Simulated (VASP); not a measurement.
# AlP in VASP: single point with PBE+D3(BJ)

Aim: the single point of AlP with PBE+D3(BJ).

Program: VASP 6.6.1. These are calculated values, not measurements. Logs are shortened: lines on timing, memory, paths and dates and some standing lists are left out, and cuts for length are marked.

## 1. The cell of the first run

The cell holds a slab with vacuum, 4 atoms: a = 3.926 Å, b = 3.926 Å, c = 17.518 Å, α = 90.00°, β = 90.00°, γ = 120.00°.

## 2. Single point, PBE+D3(BJ)

INCAR

```
PREC     = Accurate       # precision mode
ENCUT    = 400            # plane-wave cutoff, eV
EDIFF    = 1E-6           # SCF threshold, eV
ISMEAR   = 0              # smearing method
SIGMA    = 0.05           # smearing width, eV
LREAL    = F              # projectors in reciprocal space
LASPH    = T              # aspherical terms in the spheres
NELM     = 120            # most SCF steps
ALGO     = Normal         # electronic algorithm
ISIF     = 2              # what is computed and relaxed
LWAVE    = F              # write WAVECAR
LCHARG   = T              # write CHGCAR
LDIPOL   = T            
IDIPOL   = 3            
DIPOL    = 0.5 0.5 0.377
GGA      = PE             # functional
IVDW     = 12             # dispersion correction
LELF     = T              # ELF
LVHAR    = T            
LVACPOTAV= T            
NBANDS   = 16             # bands
GGA_COMPAT= F            
NELMDL   = -8
```

KPOINTS

```
regular mesh
0
Gamma
  9 9 1
```

POSCAR

```
AlP
1.0
    3.9263056458      0.0000000000      0.0000000000
   -1.9631528229      3.4002804323      0.0000000000
    0.0000000000      0.0000000000     17.5175017991
Al P
2 2
Direct
    0.3333333333      0.6666666667      0.2573854966
    0.3333333333      0.6666666667      0.4976452635
    0.6666666667      0.3333333333      0.2568859448
    0.0000000000      1.0000000000      0.4971457117
```

Potentials or basis: VASP PAW PBE potentials, release 64 (Al, P).

Launch:

```bash
> cat potpaw_PBE.64/Al/POTCAR potpaw_PBE.64/P/POTCAR > POTCAR
> mpirun -np 1 vasp_std > vasp.out
```

OUTCAR:

```text
PREC = Accurate
   ENCUT = 400
   EDIFF = 1E-6
   ISMEAR = 0
   LREAL = F
   LASPH = T
   NELM = 120
   ISIF = 2
   GGA = PE
   IVDW = 12
   NELMDL = -8
 IVDW          = 12

 ion  position               nearest neighbor table
   1  0.333  0.667  0.257-   3 2.27   3 2.27   3 2.27
   2  0.333  0.667  0.498-   4 2.27   4 2.27   4 2.27
   3  0.667  0.333  0.257-   1 2.27   1 2.27   1 2.27
   4  0.000  0.000  0.497-   2 2.27   2 2.27   2 2.27

  LATTYP: Found a hexagonal cell.
 ALAT       =     3.9263056458
 C/A-ratio  =     4.4615736469

  Lattice vectors:

 A1 = (   3.9263056458,   0.0000000000,   0.0000000000)
 A2 = (  -1.9631528229,   3.4002804323,   0.0000000000)
 A3 = (   0.0000000000,   0.0000000000,  17.5175017991)

Analysis of symmetry for initial positions (statically):
=====================================================================
 Subroutine PRICEL returns:
 Original cell was already a primitive cell.

 Routine SETGRP: Setting up the symmetry group for a
 hexagonal supercell.

 Subroutine GETGRP returns: Found  6 space group operations
 (whereof  6 operations were pure point group operations)
 out of a pool of 24 trial point group operations.

The static configuration has the point symmetry C_3v.

Analysis of symmetry for dynamics (positions and initial velocities):
=====================================================================
 Subroutine PRICEL returns:
 Original cell was already a primitive cell.

 Routine SETGRP: Setting up the symmetry group for a
 hexagonal supercell.

 Subroutine GETGRP returns: Found  6 space group operations
 (whereof  6 operations were pure point group operations)
 out of a pool of 24 trial point group operations.

The dynamic configuration has the point symmetry C_3v.

 Subroutine INISYM returns: Found  6 space group operations
 (whereof  6 operations are pure point group operations),
 and found     1 'primitive' translations

----------------------------------------------------------------------------------------

                                     Primitive cell

  volume of cell :     233.8681

  direct lattice vectors                    reciprocal lattice vectors
     3.926305646  0.000000000  0.000000000     0.254692347  0.147046695  0.000000000
    -1.963152823  3.400280432  0.000000000     0.000000000  0.294093390  0.000000000
     0.000000000  0.000000000 17.517501799     0.000000000  0.000000000  0.057085766

  length of vectors
     3.926305646  3.926305646 17.517501799     0.294093390  0.294093390  0.057085766

[... 77 lines left out ...]
   ISIF   =      2    stress and relaxation
   ISYM   =      2    0-nonsym 1-usesym 2-fastsym
   POTIM  = 0.5000    time-step for ionic-motion
   TEBEG  =    0.0;   TEEND  =   0.0 temperature during run
   PSTRESS=    0.0 pullay stress
   NELECT =      16.0000    total number of electrons
   NUPDOWN=      -1.0000    fix difference up-down
   EMIN   =  10.00;   EMAX   =-10.00  energy-range for DOS
   EFERMI =   0.00;   METHOD = LEGACY
   ISMEAR =     0;   SIGMA  =   0.05  broadening in eV -4-tet -1-fermi 0-gaus
   EFERMI_NEDOS =   21; number of points for ismear=-14 and -15
   IALGO  =     38    algorithm
   IMIX   =      4    mixing-type and parameters
     AMIX     =   0.40;   BMIX     =  1.00
     AMIX_MAG =   1.60;   BMIX_MAG =  1.00
  volume/ion in A,a.u.               =      58.47       394.55
  Fermi-wavevector in a.u.,A,eV,Ry     =   0.669563  1.265290  6.099682  0.448314
  Thomas-Fermi vector in A             =   1.744815
   LORBIT       =      0    0 simple, 1 ext, 2 COOP (PROOUT), +10 PAW based schemes
   GGA     = PE    functional components
   LHFCALC =     F    Hartree Fock is set to
   AEXX    =    0.0000 exact exchange contribution
   IVDW    =    12    specifies the selected vdW correction
   LEPSILON=     F    determine dielectric tensor
   LRPA    =     F    only Hartree local field effects (RPA)
 non-spin polarized calculation
 Gauss-broadening in eV      SIGMA  =   0.05
  energy-cutoff  :      400.00
  volume of cell :      233.87
 maximum number of plane-waves:      4281
 NGX is ok and might be reduce to    28
   NGX = 13   NGY = 13   NGZ = 57

 number of electron      16.0000001 magnetization

 dipolmoment           0.000000      0.000000     -0.003284 electrons x Angstroem

 Free energy of the ion-electron system (eV)
  ---------------------------------------------------
  ext. energy  EPLUGINS =         0.00000000
  ---------------------------------------------------
  free energy    TOTEN  =       -18.66862266 eV

  energy without entropy =      -18.66862266  energy(sigma->0) =      -18.66862266

 E-fermi :  -1.6258     XC(G=0):  -4.2084

 val. band max:       -1.8834918210   @ k =   0.3333   0.3333   0.0000
 cond. band min:       0.1593934731   @ k =   0.3333   0.3333   0.0000
 fundamental gap:      2.0428852941
 Fermi energy:        -1.6257680328

 k-point     1 :       0.0000    0.0000    0.0000
  band No.  band energies     occupation
      1     -12.5387      2.00000
      2     -12.4342      2.00000
      3      -4.2378      2.00000
      4      -3.3332      2.00000
      5      -2.8189      2.00000
      6      -2.8189      2.00000
[... 205 lines left out ...]
      3      -7.0179      2.00000
      4      -6.8565      2.00000
      5      -5.3824      2.00000
      6      -5.3604      2.00000
[... 8 lines left out ...]
     15       4.4973      0.00000
     16       4.4982      0.00000

------------------------ aborting loop because EDIFF is reached ----------------------------------------

 Edisp (eV)   -0.66159

 E8    (eV) :    -0.2802

  FORCE on cell =-STRESS in cart. coord.  units (eV):
  Direction    XX          YY          ZZ          XY          YZ          ZX
  --------------------------------------------------------------------------------------
  -------------------------------------------------------------------------------------
  Total      -0.17743    -0.17743    -0.45507     0.00000     0.00000     0.00000
  in kB      -1.21552    -1.21552    -3.11757     0.00000     0.00000     0.00000
  external pressure =       -1.85 kB  Pullay stress =        0.00 kB

 VOLUME and BASIS-vectors are now :
 -----------------------------------------------------------------------------
  energy-cutoff  :      400.00
  volume of cell :      233.87
      direct lattice vectors                 reciprocal lattice vectors
     3.926305646  0.000000000  0.000000000     0.254692347  0.147046695  0.000000000
    -1.963152823  3.400280432  0.000000000     0.000000000  0.294093390  0.000000000
     0.000000000  0.000000000 17.517501799     0.000000000  0.000000000  0.057085766

 POSITION                                       TOTAL-FORCE (eV/Angst)
 -----------------------------------------------------------------------------------
     -0.00000      2.26685      4.50875         0.000000      0.000000      0.062687
     -0.00000      2.26685      8.71750        -0.000000      0.000000     -0.062957
      1.96315      1.13343      4.50000         0.000000     -0.000000      0.040381
      0.00000      0.00000      8.70875         0.000000      0.000000     -0.040111
 -----------------------------------------------------------------------------------
    total drift:                               -0.000000      0.000000      0.000003

  FREE ENERGIE OF THE ION-ELECTRON SYSTEM (eV)
  ---------------------------------------------------
  free  energy   TOTEN  =       -19.3302125589 eV

  energy  without entropy=      -19.3302125589  energy(sigma->0) =      -19.33021256

 vacuum level on the upper side and lower side of the slab         3.465         3.510
```

stdout:

```text
POSCAR found type information on POSCAR AlP
 POSCAR found :  2 types and       4 ions
 scaLAPACK will be used
 LDA part: xc-table for (Slater+PW92), standard interpolation
 POSCAR, INCAR and KPOINTS ok, starting setup
 FFT: planning ... GRIDC
 FFT: planning ... GRID_SOFT
 FFT: planning ... GRID
 WAVECAR not read
 entering main loop
 -----------------------------------------------------------------------------
|                                                                             |
|           W    W    AA    RRRRR   N    N  II  N    N   GGGG   !!!           |
|           W    W   A  A   R    R  NN   N  II  NN   N  G    G  !!!           |
|           W    W  A    A  R    R  N N  N  II  N N  N  G       !!!           |
|           W WW W  AAAAAA  RRRRR   N  N N  II  N  N N  G  GGG   !            |
|           WW  WW  A    A  R   R   N   NN  II  N   NN  G    G                |
|           W    W  A    A  R    R  N    N  II  N    N   GGGG   !!!           |
|                                                                             |
|     Did not find any points to average over, which means that no vacuum     |
|     field-free region was found. Please increase the size of  your cell     |
|     in the dimension of the dipole correction to obtain accurate            |
|     workfunction values.                                                    |
|                                                                             |
 -----------------------------------------------------------------------------
```

Run time: 66 s. Hardware: 1 thread of Intel Xeon 8481C, shared host; peak memory 0.29 GiB.

What came out:

- Free energy: -19.3302 eV
- Largest force: 0.063 eV/Å
- Band gap on the k mesh: 2.04 eV
- Dispersion energy per atom: -0.165 eV

Forces in eV/Å, atoms in the order of the input:
```
Al   0.000  0.000  0.063
Al   0.000  0.000 -0.063
P    0.000  0.000  0.040
P    0.000  0.000 -0.040
```

Levels at points of the mesh, in eV from the valence-band top:
```csv
k point,band 6,band 7,band 8,band 9,band 10,band 11
"(0.00, 0.00, 0.00)",-0.94,-0.91,-0.91,2.17,2.71,4.50
```
